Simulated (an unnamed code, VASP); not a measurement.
## Te2Mo in VASP and in the unnamed code

```
Te Mo
1.0
     6.20078    0.00000    0.00000
     0.00000    3.39818    0.00000
    -0.92747    0.00000   13.54535
Te Mo
8 4
Direct
  0.94370 0.75000 0.60450
  0.05630 0.25000 0.39550
  0.90300 0.25000 0.85140
  0.09700 0.75000 0.14860
  0.41120 0.75000 0.89550
  0.58880 0.25000 0.10450
  0.44320 0.25000 0.64840
  0.55680 0.75000 0.35160
  0.81670 0.75000 0.99260
  0.18330 0.25000 0.00740
  0.68190 0.25000 0.49340
  0.31810 0.75000 0.50660
```

Alike in both runs: task single point; functional PBE; dispersion D3(BJ); k mesh 4 × 8 × 2; occupations fermi-dirac, width 0.05 eV; no spin polarisation.

|  | VASP | unnamed code |
| --- | --- | --- |
| version | VASP 6.6.1 | unnamed code |
| potentials or method | VASP PAW PBE potentials, release 64 (Te, Mo_sv) | unnamed-code PAW |
| plane-wave cutoff (eV) | 520 | 420 |
| valence electrons in the cell | 104 | 184 |

The unnamed code gave:

| Quantity | Value |
| --- | --- |
| gap on the k mesh at the Fermi level (eV) | none |
| pressure (GPa) | 6.1 |
| traceless stress, the component that is largest in VASP (GPa) | 0.49 |
| rms of the force components (eV/Å) | 0.445 |

Problem. Estimate VASP's values.

Solution. gap on the k mesh at the Fermi level (eV): none; pressure (GPa): 6.1; traceless stress, the component that is largest in VASP (GPa): 0.52; rms of the force components (eV/Å): 0.450.

Atom by atom the forces differ by 0.007 eV/Å (rms over components). A gap of «none» marks a metal or a gap that the smearing closes. VASP's potentials hold 104 valence electrons a cell and the unnamed code's 184, so a difference there can come from the potentials and not from the codes.

Neither program's run includes spin-orbit coupling.

How long it took:

|  | VASP | unnamed code |
| --- | --- | --- |
| wall time | not given | 46 s |
| run on | 1 core | 2 threads |
| processor | AMD EPYC 9R45 (Zen 5) | Arm Neoverse V1 |
| launch command | `mpirun -np 1 vasp_std > vasp.out` | `dft run input.yaml --threads 2 --pin off --max-ram 5120MiB --backend cpu --events-out ev --progress --plain --runs-dir out` |

Each run was timed once on a host shared with other jobs, which can slow it. A run may also have computed things that aren't shown. The unnamed code was a development build. These times show the scale of the cost.
